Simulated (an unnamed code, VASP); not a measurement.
Two plane-wave programs on TiO2

```
CELL_PARAMETERS angstrom
1.48620 -2.57418 0.00000
1.48620 -0.85806 -4.86926
10.65112 3.57525 -4.05771
ATOMIC_POSITIONS crystal
Ti 0.68332 0.20829 0.95005
Ti 0.43332 0.83329 0.20005
Ti 0.84998 0.62496 0.45005
Ti 0.26665 0.41663 0.70005
O 0.86724 0.11530 0.10015
O 0.28390 0.90696 0.35015
O 0.70057 0.69863 0.60015
O 0.11724 0.49030 0.85015
O 0.58273 0.75962 0.04995
O 0.99940 0.55129 0.29995
O 0.41606 0.34295 0.54995
O 0.83273 0.13462 0.79995
```

Alike in both runs: task single point; functional PBE; dispersion D3(BJ); k mesh 9 × 6 × 3; occupations gaussian, width 0.05 eV; no spin polarisation.

|  | VASP | unnamed code |
| --- | --- | --- |
| version | VASP 6.6.1 | unnamed code |
| potentials or method | VASP PAW PBE potentials, release 64 (Ti_sv, O) | scalar-relativistic, plane waves, PAW |
| plane-wave cutoff (eV) | 600 | 520 |
| valence electrons in the cell | 96 | 96 |

```csv
,VASP,unnamed code,unnamed code less VASP
gap on the k mesh at the Fermi level (eV),1.39,1.40,+0.013
least direct gap on the mesh (eV),1.39,1.40,+0.013
pressure (GPa),1.8,1.4,-0.46
"traceless stress, the component that is largest in VASP (GPa)",-7.01,-6.69,+0.327
rms of the force components (eV/Å),1.259,1.254,-0.0047
```

Atom by atom the forces differ by 0.033 eV/Å (rms over components).

How long it took:

|  | VASP | unnamed code |
| --- | --- | --- |
| wall time | not given | 179 s |
| run on | 1 core | 2 threads |
| processor | virtual AMD Turin | Arm Neoverse N1 |
| launch command | `mpirun -np 1 vasp_std > vasp.out` | `dft run input.yaml --threads 2 --pin off --max-ram 4096MiB --backend cpu --events-out ev --progress --plain --runs-dir out` |

Each time is that of a single run on a host shared with other jobs, which can slow it. A run may also have computed things that aren't shown. The unnamed code was a development build.
